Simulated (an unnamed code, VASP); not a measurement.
# Ta: VASP beside the unnamed code

Contents of INCAR:

```
SYSTEM = Ta
PREC     = Accurate       ! precision mode
ENCUT    = 520            ! plane-wave cutoff, eV
EDIFF    = 1E-6           ! SCF threshold, eV
ISMEAR   = 0              ! smearing method
SIGMA    = 0.15           ! smearing width, eV
LREAL    = .False.        ! projectors in reciprocal space
LASPH    = .True.         ! aspherical terms in the spheres
NELM     = 80             ! most SCF steps
ALGO     = Fast           ! electronic algorithm
ISIF     = 2              ! what is computed and relaxed
LWAVE    = .False.        ! write WAVECAR
LCHARG   = .False.        ! write CHGCAR
GGA      = PS             ! functional
NBANDS   = 18             ! bands
```

The input KPOINTS:

```
Automatic mesh
0
Gamma
  24 24 12
  0 0 0
```

The input POSCAR:

```
Ta
1.0
    2.8669354486      0.0645060476      0.0000000000
   -1.3776038484      2.4505859057      0.0000000000
    0.0000000000      0.0000000000      5.0914149207
Ta
2
Direct
    0.6666666667      0.3333333333      0.7500000000
    0.3333333333      0.6666666667      0.2500000000
```

Input for the unnamed code:

```yaml
crystal:
  lattice:
    - [2.8669354486, 0.0645060476, 0.0]
    - [-1.3776038484, 2.4505859057, 0.0]
    - [0.0, 0.0, 5.0914149207]
  atoms:
    - { symbol: Ta, position: [0.6666666667, 0.3333333333, 0.75] }
    - { symbol: Ta, position: [0.3333333333, 0.6666666667, 0.25] }
basis:
  ecutwfc: 420
kpoints:
  mp_grid: { grid: [24, 24, 12] }
hamiltonian:
  xc: pbesol
scf:
  occupations: { method: gaussian, width: 0.15 }
output:
  forces: true
  stress: true
  eigenvalues: true
```

Change from the starting cell: strain +0.0450 x Voigt [0, 0, 0, 0, 0, 1], atoms carried along.

Alike in both runs: task single point; functional PBEsol; k mesh 24 × 24 × 12; occupations gaussian, width 0.15 eV; no spin polarisation.

|  | VASP | unnamed code |
| --- | --- | --- |
| version | VASP 6.6.1 | unnamed code |
| potentials or method | VASP PAW PBE potentials, release 64 (Ta_pv) | scalar-relativistic, plane waves, PAW |
| plane-wave cutoff (eV) | 520 | 420 |
| valence electrons in the cell | 22 | 26 |

|  | VASP | unnamed code | unnamed code less VASP |
| --- | --- | --- | --- |
| gap on the k mesh at the Fermi level (eV) | none | none | - |
| pressure (GPa) | 0.2 | 0.1 | -0.15 |
| traceless stress, the component that is largest in VASP (GPa) | -0.98 | -0.96 | +0.021 |
| rms of the force components (eV/Å) | 0.130 | 0.131 | +0.0006 |

VASP's potentials were made for PBE, not for PBEsol. Atom by atom the forces differ by 0.001 eV/Å (rms over components). A gap of «none» marks a metal or a gap that the smearing closes. The functional is the same, so the differences come from potentials, cutoffs and numerics. VASP's potentials hold 22 valence electrons a cell and the unnamed code's 26, so a difference there can come from the potentials and not from the codes.

Spin-orbit coupling is off throughout.

Run times:

|  | VASP | unnamed code |
| --- | --- | --- |
| wall time | not given | 55 s |
| run on | 1 core | 1 thread |
| processor | Intel Xeon 8259CL | Arm Neoverse V1 |
| launch command | `mpirun -np 1 vasp_std > vasp.out` | `dft run input.yaml --threads 1 --pin off --max-ram 2560MiB --backend cpu --events-out ev --progress --plain --runs-dir out` |

Each time is that of a single run on a host shared with other jobs, which can slow it. A time includes anything else that the run computed. The unnamed code was a development build. These times show the scale of the cost.
